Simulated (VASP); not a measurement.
# TiCo3 (Pm-3m) in VASP: a series of runs, part 2 of 2

VASP 6.6.1.

### Step 3. Single point, LDA

Contents of INCAR:

```
PREC = Accurate
ENCUT = 520
EDIFF = 1E-7
ISMEAR = -1
SIGMA = 0.15
LREAL = False
LASPH = True
NELM = 60
ALGO = Normal
ISIF = 2
LWAVE = False
LCHARG = False
GGA = CA
NBANDS = 28
```

Contents of KPOINTS:

```
Automatic mesh
0
Gamma
  12 12 12
```

Contents of POSCAR:

```
TiCo3
1.0
    3.4725423509      0.0000000000      0.0000000000
    0.0000000000      3.4725423509      0.0000000000
    0.0000000000      0.0000000000      3.4725423509
Ti Co
1 3
Direct
    0.0000000000      0.0000000000      0.0000000000
    0.0000000000      0.5000000000      0.5000000000
    0.5000000000      0.0000000000      0.5000000000
    0.5000000000      0.5000000000      0.0000000000
```

Potentials or basis: VASP PAW LDA potentials, release 64 (Ti_sv, Co).

Command:

```
> cat potpaw_LDA.64/Ti_sv/POTCAR potpaw_LDA.64/Co/POTCAR > POTCAR
> mpirun -np 1 vasp_std > vasp.out
```

OUTCAR:

```text
PREC = Accurate
   ENCUT = 520
   EDIFF = 1E-7
   ISMEAR = -1
   LREAL = False
   LASPH = True
   NELM = 60
   ISIF = 2
   GGA = CA

 ion  position               nearest neighbor table
   1  0.000  0.000  0.000-   2 2.46   3 2.46   4 2.46   2 2.46   3 2.46   2 2.46   4 2.46   2 2.46
                             3 2.46   4 2.46   3 2.46   4 2.46
   2  0.000  0.500  0.500-   1 2.46   3 2.46   4 2.46   1 2.46   4 2.46   1 2.46   3 2.46   1 2.46
                             3 2.46   4 2.46   4 2.46   3 2.46
   3  0.500  0.000  0.500-   1 2.46   2 2.46   4 2.46   1 2.46   4 2.46   2 2.46   4 2.46   4 2.46
                             1 2.46   2 2.46   1 2.46   2 2.46
   4  0.500  0.500  0.000-   1 2.46   2 2.46   3 2.46   2 2.46   3 2.46   1 2.46   3 2.46   3 2.46
                             1 2.46   2 2.46   2 2.46   1 2.46

  LATTYP: Found a simple cubic cell.
 ALAT       =     3.4725423509

  Lattice vectors:

 A1 = (   3.4725423509,   0.0000000000,   0.0000000000)
 A2 = (   0.0000000000,   3.4725423509,   0.0000000000)
 A3 = (   0.0000000000,   0.0000000000,   3.4725423509)

Analysis of symmetry for initial positions (statically):
=====================================================================
 Subroutine PRICEL returns:
 Original cell was already a primitive cell.

 Routine SETGRP: Setting up the symmetry group for a
 simple cubic supercell.

 Subroutine GETGRP returns: Found 48 space group operations
 (whereof 48 operations were pure point group operations)
 out of a pool of 48 trial point group operations.

The static configuration has the point symmetry O_h .

Analysis of symmetry for dynamics (positions and initial velocities):
=====================================================================
 Subroutine PRICEL returns:
 Original cell was already a primitive cell.

 Routine SETGRP: Setting up the symmetry group for a
 simple cubic supercell.

 Subroutine GETGRP returns: Found 48 space group operations
 (whereof 48 operations were pure point group operations)
 out of a pool of 48 trial point group operations.

The dynamic configuration has the point symmetry O_h .
[... 124 lines left out ...]
  volume/ion in A,a.u.               =      10.47        70.64
  Fermi-wavevector in a.u.,A,eV,Ry     =   1.598756  3.021210 34.776767  2.556020
  Thomas-Fermi vector in A             =   2.696156
   LORBIT       =      0    0 simple, 1 ext, 2 COOP (PROOUT), +10 PAW based schemes
   GGA     = CA    functional components
   LHFCALC =     F    Hartree Fock is set to
   AEXX    =    0.0000 exact exchange contribution
   IVDW    =     0    specifies the selected vdW correction
   LEPSILON=     F    determine dielectric tensor
   LRPA    =     F    only Hartree local field effects (RPA)
 non-spin polarized calculation
  energy-cutoff  :      520.00
  volume of cell :       41.87
 maximum number of plane-waves:      1146
 NGX is ok and might be reduce to    28
   NGX = 13   NGY = 13   NGZ = 13

 number of electron      38.9999964 magnetization

 Free energy of the ion-electron system (eV)
  ---------------------------------------------------
  ext. energy  EPLUGINS =         0.00000000
  ---------------------------------------------------
  free energy    TOTEN  =       -34.57948338 eV

  energy without entropy =      -34.20480196  energy(sigma->0) =      -34.39214267

 E-fermi :  11.3311     XC(G=0): -14.1004

 val. band max:       11.3282921494   @ k =   0.4167   0.0833   0.0000
 cond. band min:      11.3346317296   @ k =   0.3333   0.1667   0.0833
 fundamental gap:      0.0063395802
 Fermi energy:        11.3311271269

 k-point     1 :       0.0000    0.0000    0.0000
  band No.  band energies     occupation
      1     -44.2754      2.00000
      2     -20.9367      2.00000
      3     -20.9367      2.00000
      4     -20.9367      2.00000
      5       2.9561      2.00000
      6       6.4901      2.00000
[... 733 lines left out ...]
     27      16.7651      0.00000
     28      18.0058      0.00000

 [... further k-points ...]

------------------------ aborting loop because EDIFF is reached ----------------------------------------

  FORCE on cell =-STRESS in cart. coord.  units (eV):
  Direction    XX          YY          ZZ          XY          YZ          ZX
  --------------------------------------------------------------------------------------
  -------------------------------------------------------------------------------------
  Total        1.1862460      1.1862460      1.1862460     -0.0000000      0.0000000      0.0000000
  in kB       45.3881715     45.3881715     45.3881715     -0.0000000      0.0000000      0.0000000
  external PRESSURE =      45.3881715 kB  Pullay stress =       0.0000000 kB

 VOLUME and BASIS-vectors are now :
 -----------------------------------------------------------------------------
  energy-cutoff  :      520.00
  volume of cell :       41.87
      direct lattice vectors                 reciprocal lattice vectors
     3.472542351  0.000000000  0.000000000     0.287973450  0.000000000  0.000000000
     0.000000000  3.472542351  0.000000000     0.000000000  0.287973450  0.000000000
     0.000000000  0.000000000  3.472542351     0.000000000  0.000000000  0.287973450

 POSITION                                       TOTAL-FORCE (eV/Angst)
 -----------------------------------------------------------------------------------
      0.00000      0.00000      0.00000         0.000000      0.000000      0.000000
      0.00000      1.73627      1.73627         0.000000      0.000000      0.000000
      1.73627      0.00000      1.73627         0.000000      0.000000      0.000000
      1.73627      1.73627      0.00000         0.000000      0.000000      0.000000
 -----------------------------------------------------------------------------------
    total drift:                                0.000000      0.000000      0.000000

  FREE ENERGIE OF THE ION-ELECTRON SYSTEM (eV)
  ---------------------------------------------------
  free  energy   TOTEN  =       -34.5794833815 eV

  energy  without entropy=      -34.2048019625  energy(sigma->0) =      -34.39214267
```

stdout:

```text
POSCAR found type information on POSCAR TiCo
 POSCAR found :  2 types and       4 ions
 scaLAPACK will be used
 LDA part: xc-table for (Slater(with rela. corr.)+CA(PZ))
 , standard interpolation
 POSCAR, INCAR and KPOINTS ok, starting setup
 FFT: planning ... GRIDC
 FFT: planning ... GRID_SOFT
 FFT: planning ... GRID
 WAVECAR not read
 entering main loop
```

Run time: 61 s. Hardware: 1 thread of Intel Xeon Platinum 8488C (Sapphire Rapids), shared host; peak memory 0.2 GiB.

What came out:

```yaml
Free_energy: -34.5795 eV
Pressure: 4.5 GPa
Band_gap_on_the_k_mesh: zero (an odd number of electrons rules out a gap without spin polarisation)
```

Caveat: the cell stands under pressure; the run has no spin polarisation. Spin polarisation is off, so any magnetic state and its effect on volume and gap are missing.

### Step 4. Single point, LDA (10.88 Å³/atom)

This run uses another cell than the first one, of 10.88 Å³/atom.

Contents of INCAR:

```
SYSTEM = TiCo3
ALGO = Fast
EDIFF = 1E-7
ENCUT = 520
ISIF = 2
ISMEAR = -1
LASPH = .True.
LCHARG = .False.
LREAL = .False.
LWAVE = .False.
NBANDS = 28
NELM = 80
PREC = Accurate
SIGMA = 0.15
```

Contents of KPOINTS:

```
k-points
0
Gamma
  12 12 12
  0 0 0
```

Contents of POSCAR:

```
TiCo3
1.0
    3.5173625410      0.0000000000      0.0000000000
    0.0000000000      3.5173625410      0.0000000000
    0.0000000000      0.0000000000      3.5173625410
Ti Co
1 3
Direct
    0.0000000000      0.0000000000      0.0000000000
    0.0000000000      0.5000000000      0.5000000000
    0.5000000000      0.0000000000      0.5000000000
    0.5000000000      0.5000000000      0.0000000000
```

Potentials or basis: VASP PAW LDA potentials, release 64 (Ti_sv, Co).

Command:

```
> cat potpaw_LDA.64/Ti_sv/POTCAR potpaw_LDA.64/Co/POTCAR > POTCAR
> mpirun -np 1 vasp_std > vasp.out
```

OUTCAR:

```text
SYSTEM = TiCo3
   EDIFF = 1E-7
   ENCUT = 520
   ISIF = 2
   ISMEAR = -1
   LASPH = .True.
   LREAL = .False.
   NELM = 80
   PREC = Accurate

 ion  position               nearest neighbor table
   1  0.000  0.000  0.000-   2 2.49   3 2.49   4 2.49   2 2.49   3 2.49   2 2.49   4 2.49   2 2.49
                             3 2.49   4 2.49   3 2.49   4 2.49
   2  0.000  0.500  0.500-   1 2.49   3 2.49   4 2.49   1 2.49   4 2.49   1 2.49   3 2.49   1 2.49
                             3 2.49   4 2.49   4 2.49   3 2.49
   3  0.500  0.000  0.500-   1 2.49   2 2.49   4 2.49   1 2.49   4 2.49   2 2.49   4 2.49   4 2.49
                             1 2.49   2 2.49   1 2.49   2 2.49
   4  0.500  0.500  0.000-   1 2.49   2 2.49   3 2.49   2 2.49   3 2.49   1 2.49   3 2.49   3 2.49
                             1 2.49   2 2.49   2 2.49   1 2.49

  LATTYP: Found a simple cubic cell.
 ALAT       =     3.5173625410

  Lattice vectors:

 A1 = (   3.5173625410,   0.0000000000,   0.0000000000)
 A2 = (   0.0000000000,   3.5173625410,   0.0000000000)
 A3 = (   0.0000000000,   0.0000000000,   3.5173625410)

Analysis of symmetry for initial positions (statically):
=====================================================================
 Subroutine PRICEL returns:
 Original cell was already a primitive cell.

 Routine SETGRP: Setting up the symmetry group for a
 simple cubic supercell.

 Subroutine GETGRP returns: Found 48 space group operations
 (whereof 48 operations were pure point group operations)
 out of a pool of 48 trial point group operations.

The static configuration has the point symmetry O_h .

Analysis of symmetry for dynamics (positions and initial velocities):
=====================================================================
 Subroutine PRICEL returns:
 Original cell was already a primitive cell.

 Routine SETGRP: Setting up the symmetry group for a
 simple cubic supercell.

 Subroutine GETGRP returns: Found 48 space group operations
 (whereof 48 operations were pure point group operations)
 out of a pool of 48 trial point group operations.

The dynamic configuration has the point symmetry O_h .

[... 125 lines left out ...]
  Thomas-Fermi vector in A             =   2.678923
   LORBIT       =      0    0 simple, 1 ext, 2 COOP (PROOUT), +10 PAW based schemes
   GGA     = CA    functional components
   LHFCALC =     F    Hartree Fock is set to
   AEXX    =    0.0000 exact exchange contribution
   IVDW    =     0    specifies the selected vdW correction
   LEPSILON=     F    determine dielectric tensor
   LRPA    =     F    only Hartree local field effects (RPA)
 non-spin polarized calculation
 RMM-DIIS sequential band-by-band and
  energy-cutoff  :      520.00
  volume of cell :       43.52
 maximum number of plane-waves:      1208
 NGX is ok and might be reduce to    28
   NGX = 13   NGY = 13   NGZ = 13

 number of electron      38.9999974 magnetization

 Free energy of the ion-electron system (eV)
  ---------------------------------------------------
  ext. energy  EPLUGINS =         0.00000000
  ---------------------------------------------------
  free energy    TOTEN  =       -34.57488304 eV

  energy without entropy =      -34.17868528  energy(sigma->0) =      -34.37678416

 E-fermi :  10.7530     XC(G=0): -13.8753

 val. band max:       10.7519351194   @ k =   0.3333   0.1667   0.0833
 cond. band min:      10.7545234050   @ k =   0.3333   0.3333   0.0000
 fundamental gap:      0.0025882856
 Fermi energy:        10.7530346569

 k-point     1 :       0.0000    0.0000    0.0000
  band No.  band energies     occupation
      1     -44.9399      2.00000
      2     -21.5905      2.00000
      3     -21.5905      2.00000
      4     -21.5905      2.00000
      5       2.5585      2.00000
      6       6.1558      2.00000
[... 733 lines left out ...]
     27      15.9441      0.00000
     28      17.1459      0.00000

 [... further k-points ...]

------------------------ aborting loop because EDIFF is reached ----------------------------------------

  FORCE on cell =-STRESS in cart. coord.  units (eV):
  Direction    XX          YY          ZZ          XY          YZ          ZX
  --------------------------------------------------------------------------------------
  -------------------------------------------------------------------------------------
  Total       -1.4082269     -1.4082269     -1.4082269     -0.0000000     -0.0000000      0.0000000
  in kB      -51.8479776    -51.8479776    -51.8479776     -0.0000000     -0.0000000      0.0000000
  external PRESSURE =     -51.8479776 kB  Pullay stress =       0.0000000 kB

 VOLUME and BASIS-vectors are now :
 -----------------------------------------------------------------------------
  energy-cutoff  :      520.00
  volume of cell :       43.52
      direct lattice vectors                 reciprocal lattice vectors
     3.517362541  0.000000000  0.000000000     0.284303932  0.000000000  0.000000000
     0.000000000  3.517362541  0.000000000     0.000000000  0.284303932  0.000000000
     0.000000000  0.000000000  3.517362541     0.000000000  0.000000000  0.284303932

 POSITION                                       TOTAL-FORCE (eV/Angst)
 -----------------------------------------------------------------------------------
      0.00000      0.00000      0.00000         0.000000      0.000000      0.000000
      0.00000      1.75868      1.75868         0.000000      0.000000      0.000000
      1.75868      0.00000      1.75868         0.000000      0.000000      0.000000
      1.75868      1.75868      0.00000         0.000000      0.000000      0.000000
 -----------------------------------------------------------------------------------
    total drift:                                0.000000      0.000000      0.000000

  FREE ENERGIE OF THE ION-ELECTRON SYSTEM (eV)
  ---------------------------------------------------
  free  energy   TOTEN  =       -34.5748830404 eV

  energy  without entropy=      -34.1786852787  energy(sigma->0) =      -34.37678416
```

OSZICAR:

```text
N       E                     dE             d eps       ncg     rms          rms(c)
DAV:   1     0.318746692585E+03    0.31875E+03   -0.17626E+04  4704   0.187E+03
DAV:   2    -0.141364805404E+02   -0.33288E+03   -0.32139E+03  4716   0.411E+02
DAV:   3    -0.386013615478E+02   -0.24465E+02   -0.23392E+02  6104   0.131E+02
[... 51 lines left out ...]
RMM:  55    -0.345748724166E+02   -0.88682E-05   -0.83268E-05  1882   0.111E-03    0.141E-04
RMM:  56    -0.345748794528E+02   -0.70362E-05   -0.75328E-05  2027   0.109E-03    0.159E-04
RMM:  57    -0.345748826309E+02   -0.31781E-05   -0.39700E-05  2222   0.103E-03    0.136E-04
RMM:  58    -0.345748829902E+02   -0.35934E-06   -0.80877E-06  1930   0.949E-04    0.927E-05
RMM:  59    -0.345748830404E+02   -0.50175E-07   -0.98459E-07  1994   0.929E-04
   1 F= -.34574883E+02 E0= -.34376784E+02  d E =-.396198E+00
```

Wall time 3.6 min (1 thread of Intel Xeon Platinum 8488C (Sapphire Rapids), shared host); peak memory 0.21 GiB.

Results:

```yaml
Free_energy: -34.5749 eV
Pressure: -5.2 GPa
Band_gap_on_the_k_mesh: zero (an odd number of electrons rules out a gap without spin polarisation)
```

Levels at points of the mesh, in eV from the Fermi level:
```
           k point  band 16  band 17  band 18  band 19  band 20  band 21  band 22  band 23  band 24  band 25
(0.00, 0.00, 0.00)    -0.10     0.44     0.70     0.70     0.70     2.63     2.63     3.50     3.50     3.59
(0.50, 0.00, 0.00)    -0.79    -0.64    -0.64    -0.57     0.07     0.70     1.20     1.20     1.98     2.51
(0.50, 0.50, 0.00)    -1.37    -0.99    -0.88    -0.88    -0.43    -0.42     1.73     1.73     2.30     2.30
(0.50, 0.50, 0.50)    -1.05    -0.03     0.47     0.47     0.47     0.95     0.95     0.95     2.27     2.27
```

Caveat: the cell stands under tension; the run has no spin polarisation.

### Step 5. Relaxation of cell and atoms, LDA, target pressure 5 GPa, at which the enthalpy is minimised

This run uses another cell than the first one, of 10.67 Å³/atom.

Contents of INCAR:

```
SYSTEM = TiCo3
PREC = Accurate
ENCUT = 600
EDIFF = 1E-6
ISMEAR = -1
SIGMA = 0.15
LREAL = .FALSE.
LASPH = .TRUE.
NELM = 80
ALGO = Fast
ISIF = 3
LWAVE = .FALSE.
LCHARG = .FALSE.
GGA = CA
IBRION = 2
NSW = 80
EDIFFG = -0.001
PSTRESS = 50.0
```

Contents of KPOINTS:

```
Automatic mesh
0
G
  12 12 12
  0 0 0
```

Contents of POSCAR:

```
TiCo3
1.0
    3.4942213280      0.0000000000      0.0000000000
    0.0000000000      3.4942213280      0.0000000000
    0.0000000000      0.0000000000      3.4942213280
Ti Co
1 3
Direct
    0.0000000000      0.0000000000      0.0000000000
    0.0000000000      0.5000000000      0.5000000000
    0.5000000000      0.0000000000      0.5000000000
    0.5000000000      0.5000000000      0.0000000000
```

Command:

```
> cat potpaw_LDA.64/Ti_sv/POTCAR potpaw_LDA.64/Co/POTCAR > POTCAR
> mpirun -np 1 vasp_std > vasp.out
```

Run time: 19 min. Hardware: 1 thread of Intel Xeon Platinum 8488C (Sapphire Rapids), shared host; peak memory 0.22 GiB.

Results (log left out):

- Free energy: -34.5774 eV
- Relaxed volume: 10.45 Å³/atom
- Relaxed cell: a = 3.471 Å, b = 3.471 Å, c = 3.471 Å, α = 90.00°, β = 90.00°, γ = 90.00°
- Space group after relaxing (to 0.1 Å): Pm-3m (No. 221)
- Energy change on relaxing (the run minimises the enthalpy): +2.9 meV/atom
- Ionic steps: 72
- Pressure after relaxing: 5.0 GPa
- Band gap on the k mesh: zero (an odd number of electrons rules out a gap without spin polarisation)

The path:
```csv
step,energy change (eV),largest force (eV/Å),pressure (GPa),volume (Å³)
1,0.0000,0.0000,-0.52,42.66
3,0.0117,0.0000,5.04,41.81
5,0.0112,0.0000,4.97,41.82
7,0.0112,0.0000,4.72,41.82
9,0.0112,0.0000,4.82,41.82
11,0.0112,0.0000,4.82,41.82
13,0.0112,0.0000,4.82,41.82
15,0.0112,0.0000,4.82,41.82
17,0.0112,0.0000,4.82,41.82
19,0.0112,0.0000,4.82,41.82
21,0.0112,0.0000,4.82,41.82
23,0.0112,0.0000,4.82,41.82
25,0.0112,0.0000,4.82,41.82
27,0.0112,0.0000,4.88,41.82
29,0.0113,0.0000,5.09,41.82
31,0.0113,0.0000,4.83,41.82
33,0.0113,0.0000,4.87,41.82
35,0.0113,0.0000,5.07,41.82
37,0.0113,0.0000,4.89,41.82
39,0.0113,0.0000,4.89,41.82
41,0.0114,0.0000,5.11,41.82
43,0.0114,0.0000,4.83,41.82
45,0.0114,0.0000,4.84,41.82
47,0.0114,0.0000,4.91,41.82
49,0.0114,0.0000,5.08,41.82
51,0.0114,0.0000,4.92,41.82
53,0.0114,0.0000,4.89,41.82
55,0.0114,0.0000,4.95,41.82
57,0.0114,0.0000,4.85,41.82
59,0.0115,0.0000,4.89,41.82
61,0.0115,0.0000,4.97,41.81
63,0.0115,0.0000,4.97,41.81
65,0.0115,0.0000,4.86,41.81
67,0.0115,0.0000,4.90,41.81
69,0.0115,0.0000,4.89,41.81
71,0.0115,0.0000,4.89,41.81
72,0.0115,0.0000,5.00,41.81
```

Final structure:
```
CELL_PARAMETERS angstrom
3.47085 0.00000 0.00000
0.00000 3.47085 0.00000
0.00000 0.00000 3.47085
ATOMIC_POSITIONS crystal
Ti 0.00000 0.00000 0.00000
Co 0.00000 0.50000 0.50000
Co 0.50000 0.00000 0.50000
Co 0.50000 0.50000 0.00000
```

Levels at points of the mesh, in eV from the Fermi level:
| k point | band 17 | band 18 | band 19 | band 20 | band 21 | band 22 | band 23 |
| --- | --- | --- | --- | --- | --- | --- | --- |
| (0.00, 0.00, 0.00) | 0.47 | 0.75 | 0.75 | 0.75 | 2.77 | 2.77 | 3.64 |
| (0.50, 0.00, 0.00) | -0.68 | -0.68 | -0.60 | 0.08 | 0.75 | 1.24 | 1.24 |
| (0.50, 0.50, 0.00) | -1.05 | -0.93 | -0.93 | -0.46 | -0.44 | 1.81 | 1.81 |
| (0.50, 0.50, 0.50) | -0.07 | 0.50 | 0.50 | 0.50 | 1.03 | 1.03 | 1.03 |

Caveat: the cell is relaxed towards a set pressure, so the run minimises the enthalpy, not the energy; the run has no spin polarisation.

### Step 6. The runs side by side

```tsv
task	cell	cutoff (eV)	gap on the mesh (eV)	pressure (GPa)
single point	a = 3.471 Å, 4 atoms	520	none	4.9
single point	a = 3.473 Å, 4 atoms	520	none	4.5
single point	a = 3.517 Å, 4 atoms	520	none	-5.2
relaxation of cell and atoms	relaxed to 5 GPa from a = 3.494 Å, 4 atoms	600	none	5.0
```

Alike in all rows: level LDA; potentials or basis VASP PAW LDA potentials, release 64 (Ti_sv, Co); no spin polarisation; k mesh 12 × 12 × 12; smearing fermi-dirac 0.15 eV.

Caveats: the run has no spin polarisation; the cell stands under pressure (at least some runs); the cell stands under tension (at least some runs); the cell is relaxed towards a set pressure, so the run minimises the enthalpy, not the energy (at least some runs).

Absolute energies hang on the potentials; compare differences alone.
